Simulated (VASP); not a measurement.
# Hf7SnO15 (a cell with a defect) in VASP: notebook

Runs on Hf7SnO15 (a cell with a defect). Level: PBE. Tasks: relaxation of the atoms, single point.

Program: VASP 6.6.1. These are calculated values, not measurements. Logs are shortened: lines on timing, memory, paths and dates and some standing lists are left out, and cuts for length are marked.

**1. The cell of the first run**

The cell holds a defect, 23 atoms: a = 7.192 Å, b = 7.352 Å, c = 7.330 Å, α = 58.66°, β = 60.82°, γ = 60.52°.

**2. Relaxation of the atoms, PBE**

INCAR

```
PREC = Accurate
ENCUT = 520
EDIFF = 1E-7
ISMEAR = -1
SIGMA = 0.01
LREAL = False
LASPH = True
NELM = 120
ALGO = Normal
ISIF = 2
LWAVE = False
LCHARG = False
GGA = PE
IBRION = 2
NSW = 90
EDIFFG = -0.02
GGA_COMPAT = False
NELMIN = 4
```

KPOINTS

```
Automatic mesh
0
Gamma
  1 1 1
```

POSCAR

```
Hf7SnO15
1.0
    0.0000000000      5.0697034800      5.1017273300
    5.2943205200      0.0000000000      5.1017273300
    5.2943205200      5.0697034800      0.0000000000
Hf Sn O
7 1 15
Direct
    0.2368629000      0.0031512100      0.0294327900
    0.2694469100      0.4705672100      0.9968487900
    0.7694469100      0.9705672100      0.4968487900
    0.2205672100      0.0194469100      0.5131371000
    0.7205672100      0.5194469100      0.0131371000
    0.2531512100      0.4868629000      0.4805530900
    0.7531512100      0.9868629000      0.9805530900
    0.7368629000      0.5031512100      0.5294327900
    0.0426738800      0.3404727000      0.0249533900
    0.5426738800      0.8404727000      0.5249533900
    0.4080999800      0.4750466100      0.6595273000
    0.9080999800      0.9750466100      0.1595273000
    0.1116944200      0.3781448800      0.3510956400
    0.6116944200      0.8781448800      0.8510956400
    0.3409349400      0.6489043600      0.1218551200
    0.8409349400      0.1489043600      0.6218551200
    0.1281448800      0.8616944200      0.4090650600
    0.6281448800      0.3616944200      0.9090650600
    0.3989043600      0.0909349400      0.1383055800
    0.8989043600      0.5909349400      0.6383055800
    0.2250466100      0.1580999800      0.7073261200
    0.0904727000      0.7926738800      0.8419000200
    0.5904727000      0.2926738800      0.3419000200
```

Potentials or basis: VASP PAW PBE potentials, release 64 (Hf_pv, Sn_d, O).

The run is started by

```sh
> cat potpaw_PBE.64/Hf_pv/POTCAR potpaw_PBE.64/Sn_d/POTCAR potpaw_PBE.64/O/POTCAR > POTCAR
> mpirun -np 1 vasp_gam > vasp.out
```

OUTCAR:

```text
PREC = Accurate
   ENCUT = 520
   EDIFF = 1E-7
   ISMEAR = -1
   LREAL = False
   LASPH = True
   NELM = 120
   ISIF = 2
   GGA = PE
   IBRION = 2
   NSW = 90
   EDIFFG = -0.02
   NELMIN = 4

 ion  position               nearest neighbor table
   1  0.237  0.003  0.029-  21 2.05  15 2.13  19 2.14  12 2.15   9 2.16  17 2.26  14 2.28   3 3.44
                             2 3.44   7 3.50   6 3.50   5 3.55   4 3.55   6 3.73   7 3.73   4 3.78
   2  0.269  0.471  0.997-  22 2.05  13 2.13  18 2.14   9 2.15  11 2.16  19 2.26  15 2.28   8 3.44
                             1 3.44   4 3.50   5 3.50   6 3.55   7 3.55   4 3.73   5 3.73   7 3.78
   3  0.769  0.971  0.497-  23 2.05  14 2.13  17 2.14  10 2.15  12 2.16  20 2.26  16 2.28   1 3.44
                             8 3.44   5 3.50   4 3.50   7 3.55   6 3.55   5 3.73   4 3.73   6 3.78
   4  0.221  0.019  0.513-  10 2.05  17 2.13  13 2.14  22 2.15  21 2.16  16 2.26  19 2.28   6 3.44
                             7 3.44   3 3.50   2 3.50   8 3.55   1 3.55   3 3.73   2 3.73   1 3.78
   5  0.721  0.519  0.013-   9 2.05  18 2.13  14 2.14  23 2.15  15 2.26  20 2.28   7 3.44   6 3.44
                             2 3.50   3 3.50   1 3.55   8 3.55   2 3.73   3 3.73   8 3.78   1 3.78
   6  0.253  0.487  0.481-  11 2.05  20 2.13  15 2.14  21 2.15  23 2.16  13 2.26  17 2.28   4 3.44
                             5 3.44   1 3.50   8 3.50   2 3.55   3 3.55   1 3.73   8 3.73   3 3.78
   7  0.753  0.987  0.981-  12 2.05  19 2.13  16 2.14  22 2.16  14 2.26  18 2.28   5 3.44   4 3.44
                             8 3.50   1 3.50   3 3.55   2 3.55   1 3.73   8 3.73   2 3.78   3 3.78
   8  0.737  0.503  0.529-  16 2.13  20 2.14  11 2.15  10 2.16  18 2.26  13 2.28   2 3.44   3 3.44
                             6 3.50   7 3.50   4 3.55   5 3.55   7 3.73   6 3.73   5 3.78   4 3.78
   9  0.043  0.340  0.025-   5 2.05   2 2.15   1 2.16
  10  0.543  0.840  0.525-   4 2.05   3 2.15   8 2.16
  11  0.408  0.475  0.660-   6 2.05   8 2.15   2 2.16
  12  0.908  0.975  0.160-   7 2.05   1 2.15   3 2.16
  13  0.112  0.378  0.351-   2 2.13   4 2.14   6 2.26   8 2.28
  14  0.612  0.878  0.851-   3 2.13   5 2.14   7 2.26   1 2.28
  15  0.341  0.649  0.122-   1 2.13   6 2.14   5 2.26   2 2.28
  16  0.841  0.149  0.622-   8 2.13   7 2.14   4 2.26   3 2.28
  17  0.128  0.862  0.409-   4 2.13   3 2.14   1 2.26   6 2.28
  18  0.628  0.362  0.909-   5 2.13   2 2.14   8 2.26   7 2.28
  19  0.399  0.091  0.138-   7 2.13   1 2.14   2 2.26   4 2.28
  20  0.899  0.591  0.638-   6 2.13   8 2.14   3 2.26   5 2.28
  21  0.225  0.158  0.707-   1 2.05   6 2.15   4 2.16
  22  0.090  0.793  0.842-   2 2.05   4 2.15   7 2.16
  23  0.590  0.293  0.342-   3 2.05   5 2.15   6 2.16

  LATTYP: Found a face centered orthorhombic cell.
 ALAT       =    10.1394069600
 B/A-ratio  =     1.0063167107
 C/A-ratio  =     1.0443057549

  Lattice vectors:

 A1 = (  -5.2943205200,   0.0000000000,  -5.1017273300)
 A2 = (  -5.2943205200,   5.0697034800,   0.0000000000)
 A3 = (   0.0000000000,   5.0697034800,  -5.1017273300)

Analysis of symmetry for initial positions (statically):
=====================================================================
[... 174 lines left out ...]
 non-spin polarized calculation
  energy-cutoff  :      520.00
  volume of cell :      273.87
 maximum number of plane-waves:      3694
 NGX is ok and might be reduce to    54
   NGX = 27   NGY = 27   NGZ = 27

--------------------------------------- Ionic step        1  -------------------------------------------

 number of electron     174.0000019 magnetization

 Free energy of the ion-electron system (eV)
  ---------------------------------------------------
  ext. energy  EPLUGINS =         0.00000000
  ---------------------------------------------------
  free energy    TOTEN  =      -220.76258399 eV

  energy without entropy =     -220.76258399  energy(sigma->0) =     -220.76258399

------------------------ aborting loop because EDIFF is reached ----------------------------------------

  FORCE on cell =-STRESS in cart. coord.  units (eV):
  Direction    XX          YY          ZZ          XY          YZ          ZX
  --------------------------------------------------------------------------------------
  -------------------------------------------------------------------------------------
  Total       -1.6347114     -5.4958247      0.5658609     -2.3684279      1.2593760      1.0736863
  in kB       -9.5633850    -32.1516617      3.3103981    -13.8557720      7.3675988      6.2812774
  external PRESSURE =     -12.8015495 kB  Pullay stress =       0.0000000 kB
[... 152 lines left out ...]
  FREE ENERGIE OF THE ION-ELECTRON SYSTEM (eV)
  ---------------------------------------------------
  free  energy   TOTEN  =      -221.8729755545 eV

  energy  without entropy=     -221.8729755545  energy(sigma->0) =     -221.87297555

[... ionic steps 4 to 31 ...]

--------------------------------------- Ionic step       32  -------------------------------------------

 number of electron     174.0000006 magnetization

------------------------ aborting loop because EDIFF is reached ----------------------------------------
[... 109 lines left out ...]
--------------------------------------- Ionic step       34  -------------------------------------------

 number of electron     174.0000005 magnetization

 Free energy of the ion-electron system (eV)
  ---------------------------------------------------
  ext. energy  EPLUGINS =         0.00000000
  ---------------------------------------------------
  free energy    TOTEN  =      -222.55832627 eV

  energy without entropy =     -222.55832627  energy(sigma->0) =     -222.55832627

 E-fermi :   4.2123     XC(G=0): -11.4330

 val. band max:        3.9607768433   @ k =   0.0000   0.0000   0.0000
 cond. band min:       7.2133535976   @ k =   0.0000   0.0000   0.0000
 fundamental gap:      3.2525767542
 Fermi energy:         4.2122562544

 k-point     1 :       0.0000    0.0000    0.0000
  band No.  band energies     occupation
      1     -26.2041      2.00000
      2     -26.1415      2.00000
      3     -26.1233      2.00000
      4     -26.0903      2.00000
      5     -26.0773      2.00000
      6     -26.0354      2.00000
[... 91 lines left out ...]
     98       9.1979      0.00000
     99       9.2900      0.00000
 [bands above 99 left out]

------------------------ aborting loop because EDIFF is reached ----------------------------------------

  FORCE on cell =-STRESS in cart. coord.  units (eV):
  Direction    XX          YY          ZZ          XY          YZ          ZX
  --------------------------------------------------------------------------------------
  -------------------------------------------------------------------------------------
  Total        0.6378738     -4.8513140      1.1914469     -0.3166434      0.7109212      1.3116835
  in kB        3.7316879    -28.3811468      6.9702001     -1.8524266      4.1590299      7.6736082
  external PRESSURE =      -5.8930863 kB  Pullay stress =       0.0000000 kB
[... 38 lines left out ...]
  FREE ENERGIE OF THE ION-ELECTRON SYSTEM (eV)
  ---------------------------------------------------
  free  energy   TOTEN  =      -222.5583262678 eV

  energy  without entropy=     -222.5583262678  energy(sigma->0) =     -222.55832627

 reached required accuracy - stopping structural energy minimisation
```

OSZICAR:

```text
N       E                     dE             d eps       ncg     rms          rms(c)
DAV:   1     0.249861147429E+04    0.24986E+04   -0.10269E+05   224   0.201E+03
DAV:   2     0.143113264356E+03   -0.23555E+04   -0.22397E+04   248   0.631E+02
DAV:   3    -0.240221332882E+03   -0.38333E+03   -0.37274E+03   240   0.197E+02
[... 351 lines left out ...]
DAV:   3    -0.222558332996E+03    0.15316E-04   -0.21641E-04   296   0.580E-02    0.806E-02
DAV:   4    -0.222558326633E+03    0.63634E-05   -0.39377E-05   264   0.247E-02    0.317E-02
DAV:   5    -0.222558326118E+03    0.51471E-06   -0.10657E-05   280   0.142E-02    0.811E-03
DAV:   6    -0.222558326329E+03   -0.21045E-06   -0.22816E-06   240   0.513E-03    0.368E-03
DAV:   7    -0.222558326268E+03    0.61000E-07   -0.20431E-07   152   0.221E-03
  34 F= -.22255833E+03 E0= -.22255833E+03  d E =-.250288E-03
```

It took 33 min on 1 thread of Intel Xeon 8259CL, shared host; peak memory 0.4 GiB.

Results:

* Free energy: -222.5583 eV
* Energy gained by relaxing: 78.1 meV/atom
* Ionic steps: 34
* Pressure after relaxing: -0.6 GPa
* Largest force after relaxing: 0.018 eV/Å

Forces in eV/Å, atoms in the order of the input:
```
Hf   0.005  0.007  0.004
Hf  -0.006 -0.007 -0.001
Hf   0.012  0.002 -0.001
Hf  -0.009 -0.003 -0.001
Hf   0.002 -0.002  0.005
Hf  -0.005 -0.013  0.007
Hf   0.006 -0.003  0.012
Sn  -0.012 -0.003 -0.013
O    0.006  0.014  0.010
O   -0.004 -0.005 -0.003
O    0.000  0.014  0.001
O   -0.006  0.010 -0.008
O   -0.004 -0.005 -0.002
O    0.001 -0.003 -0.010
O    0.005  0.010 -0.012
O   -0.007 -0.007  0.001
O   -0.008 -0.003  0.000
O   -0.015 -0.006  0.004
O    0.014  0.003 -0.001
O    0.009 -0.003  0.007
O    0.003  0.002  0.003
O   -0.001  0.007  0.000
O    0.013 -0.003 -0.002
```

Stress tensor (GPa, compression positive):
```
 0.37 -0.19  0.77
-0.19 -2.84  0.42
 0.77  0.42  0.70
```

The path:
```tsv
step	energy change (eV)	largest force (eV/Å)	pressure (GPa)
1	0.0000	2.3497	-1.28
2	-0.8989	1.5021	-0.45
3	-1.1104	1.2040	0.86
4	-1.4803	0.8577	0.87
5	-1.4811	0.8430	0.89
6	-1.6548	0.5106	0.17
7	-1.6555	0.5555	0.14
8	-1.7281	0.2915	-0.07
9	-1.7297	0.3610	-0.09
10	-1.7576	0.2606	-0.11
11	-1.7577	0.2315	-0.11
12	-1.7713	0.1648	-0.04
13	-1.7715	0.1783	-0.03
14	-1.7791	0.1338	-0.07
15	-1.7793	0.1384	-0.07
16	-1.7843	0.0941	-0.07
17	-1.7846	0.0970	-0.07
18	-1.7878	0.0560	-0.12
19	-1.7879	0.0639	-0.13
20	-1.7891	0.0771	-0.14
21	-1.7891	0.0790	-0.14
22	-1.7902	0.0464	-0.18
23	-1.7905	0.0760	-0.20
24	-1.7913	0.0626	-0.24
25	-1.7918	0.0570	-0.30
26	-1.7926	0.0408	-0.35
27	-1.7929	0.0601	-0.41
28	-1.7935	0.0494	-0.44
29	-1.7942	0.0609	-0.52
30	-1.7949	0.0292	-0.53
31	-1.7951	0.0423	-0.55
32	-1.7955	0.0323	-0.57
33	-1.7955	0.0353	-0.58
34	-1.7957	0.0182	-0.59
```

Final structure:
```xyz
23
Lattice="0.0000 5.0697 5.1017 5.2943 0.0000 5.1017 5.2943 5.0697 0.0000" Properties=species:S:1:pos:R:3 pbc="T T T"
Hf    0.1839    1.3803    1.2878
Hf    7.7818    6.3800    3.7823
Hf    7.7681    6.4431    8.9503
Hf    2.8088    3.7254    1.2723
Hf    7.9717    8.6868    6.3132
Hf    5.1053    3.6476    3.7815
Hf    5.1550    8.7057    3.9896
Sn    5.3369    6.1151    6.3436
O     2.1577    0.4268    1.8489
O     7.4658    5.4607    7.0936
O     5.9755    5.4381    4.1345
O     6.0412    5.4294    9.5509
O     3.7158    2.5312    2.6506
O     9.2054    7.6592    7.6455
O     4.0333    2.2941    5.1364
O     4.0006    7.4001    5.1054
O     6.6692    2.7728    5.0714
O     6.6789    7.7249    5.0731
O     1.1451    2.8441    2.4989
O     6.5066    7.8111    7.6097
O     4.7011    4.6699    1.7460
O     8.6957    4.6968    4.3687
O     3.3785    4.7027    4.5395
```

Levels at points of the mesh, in eV from the Fermi level:
| k point | band 83 | band 84 | band 85 | band 86 | band 87 | band 88 | band 89 | band 90 | band 91 | band 92 |
| --- | --- | --- | --- | --- | --- | --- | --- | --- | --- | --- |
| (0.00, 0.00, 0.00) | -1.23 | -1.17 | -0.96 | -0.86 | -0.25 | 3.00 | 3.61 | 4.04 | 4.06 | 4.31 |

Caveat: the k points lie up to 1.06 Å⁻¹ apart, too coarse for converged energies, forces and pressures; spin-orbit coupling is left out, which moves the levels of the heavy elements.

(Part 1 of 2 ends here.)
